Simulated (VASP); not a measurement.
**WSe2: vibrations by perturbation theory with LDA**

WSe2:

```xyz
6
Lattice="3.2499 0.0000 0.0000 -1.6250 2.8145 0.0000 0.0000 0.0000 12.8208" Properties=species:S:1:pos:R:3 pbc="T T T"
W     1.6250    0.9382    9.6156
W     0.0000    1.8763    3.2052
Se    0.0000    1.8763   11.2823
Se    1.6250    0.9382    4.8719
Se    0.0000    1.8763    7.9488
Se    1.6250    0.9382    1.5385
```

- Program: VASP 6.6.1
- Task: vibrations by perturbation theory
- Functional: LDA
- Potentials or basis: VASP PAW LDA potentials, release 64 (W_sv, Se)
- Cutoff: 520 eV
- k mesh: 9 × 9 × 2
- Occupations: gaussian, width 0.01 eV
- Spin: no spin polarisation
- Dipole correction: no
- Further INCAR settings: ALGO = Normal; EDIFF = 1e-08; NBANDS = 35; IBRION = 8; NSW = 1

| Property | Result |
| --- | --- |
| Electronic dielectric tensor (diagonal) | 15.44, 15.44, 8.18 |
| Born charges (mean of the diagonal) | W -1.23; Se +0.62 e |
| Highest phonon frequency at Γ, LO-TO splitting left out | 312 cm⁻¹ |

Phonon frequencies in cm⁻¹ (negative: imaginary):
```csv
q point,frequencies
"(0.000, 0.000, 0.000)",0 0 0 25 25 37 176 176 178 178 249 249 250 250 252 254 309 312
```

Electronic dielectric tensor:
```
15.44  0.00  0.00
 0.00 15.44  0.00
 0.00  0.00  8.18
```

Born effective charge tensors (e):
atom 1, W
```
-1.39  0.00  0.00
 0.00 -1.39  0.00
 0.00  0.00 -0.91
```
atom 2, W
```
-1.39  0.00  0.00
 0.00 -1.39  0.00
 0.00  0.00 -0.91
```
atom 3, Se
```
0.69 0.00 0.00
0.00 0.69 0.00
0.00 0.00 0.46
```
atom 4, Se
```
0.69 0.00 0.00
0.00 0.69 0.00
0.00 0.00 0.46
```
atom 5, Se
```
0.69 0.00 0.00
0.00 0.69 0.00
0.00 0.00 0.46
```
atom 6, Se
```
0.69 0.00 0.00
0.00 0.69 0.00
0.00 0.00 0.46
```

Run time: 24 min on 1 thread of AMD EPYC 9R45 96-Core Processor (Zen 5), on a shared host, peak memory 0.78 GiB.
